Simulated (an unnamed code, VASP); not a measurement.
One calculation of Sr5P2, two programs

Contents of INCAR:

```
PREC = Accurate
ENCUT = 600
EDIFF = 1E-7
ISMEAR = 0
SIGMA = 0.1
LREAL = F
LASPH = T
NELM = 100
ALGO = Normal
ISIF = 3
LWAVE = F
LCHARG = F
GGA = PE
IBRION = 2
NSW = 90
EDIFFG = -0.04
```

The input KPOINTS:

```
Automatic mesh
0
Gamma
  4 4 4
```

The input POSCAR:

```
Sr5P2
1.0
   -3.3438597400      3.4700244400      4.3538117600
    3.3438597400     -3.4700244400      4.3538117600
    3.3438597400      3.4700244400     -4.3538117600
Sr P
5 2
Direct
    0.0000000000      0.0000000000      0.5000000000
    0.5000000000      0.5000000000      0.5000000000
    0.0000000000      0.5000000000      0.0000000000
    0.5000000000      0.0000000000      0.0000000000
    0.5000000000      0.5000000000      0.0000000000
    0.5000000000      0.0000000000      0.5000000000
    0.0000000000      0.0000000000      0.0000000000
```

Input for the unnamed code:

```yaml
crystal:
  lattice:
    - [-3.34385974, 3.47002444, 4.35381176]
    - [3.34385974, -3.47002444, 4.35381176]
    - [3.34385974, 3.47002444, -4.35381176]
  atoms:
    - { symbol: Sr, position: [0.0, 0.0, 0.5] }
    - { symbol: Sr, position: [0.5, 0.5, 0.5] }
    - { symbol: Sr, position: [0.0, 0.5, 0.0] }
    - { symbol: Sr, position: [0.5, 0.0, 0.0] }
    - { symbol: Sr, position: [0.5, 0.5, 0.0] }
    - { symbol: P, position: [0.5, 0.0, 0.5] }
    - { symbol: P, position: [0.0, 0.0, 0.0] }
basis:
  ecutwfc: 420
kpoints:
  mp_grid: { grid: [4, 4, 4] }
hamiltonian:
  xc: pbe
scf:
  occupations: { method: gaussian, width: 0.1 }
  lower_state_search: "off"
output:
  forces: true
  stress: true
  eigenvalues: true
relax:
  adjacent_minimum: "off"
  f_tol: 0.04
  max_steps: 70
  cell: { stress_tol: 0.4 }
```

Alike in both runs: task relaxation of cell and atoms; functional PBE; k mesh 4 × 4 × 4; occupations gaussian, width 0.1 eV; no spin polarisation.

```csv
,VASP,unnamed code
version,VASP 6.6.1,unnamed code
potentials or method,"VASP PAW PBE potentials, release 64 (Sr_sv, P), cutoff 600 eV","scalar-relativistic, plane waves, PAW"
valence electrons in the cell,60,60
```

|  | VASP | unnamed code | unnamed code less VASP |
| --- | --- | --- | --- |
| gap on the k mesh at the Fermi level, each at its own relaxed structure (eV) | none | none | - |
| relaxed volume (Å³/atom) | 34.77 | 34.51 | -0.262 |
| relaxed length of the cell vector where the two differ most in proportion (Å) | 6.891 | 6.876 | -0.0153 |

A gap of «none» marks a metal or a gap that the smearing closes.

Noted on VASP's run: the volume moved by over 15 %.

How long it took:

- unnamed code: 46 s of wall time on 1 thread of an AMD EPYC 9R14 (Zen 4), started by `dft run input.yaml --threads 1 --pin off --max-ram 2560MiB --backend cpu --events-out ev --progress --plain --runs-dir out`.

Each time is that of a single run on a shared host, so it is rough. The unnamed code's time covers its whole relaxation, of 11 steps. The unnamed code was a development build. These times show the scale of the cost.
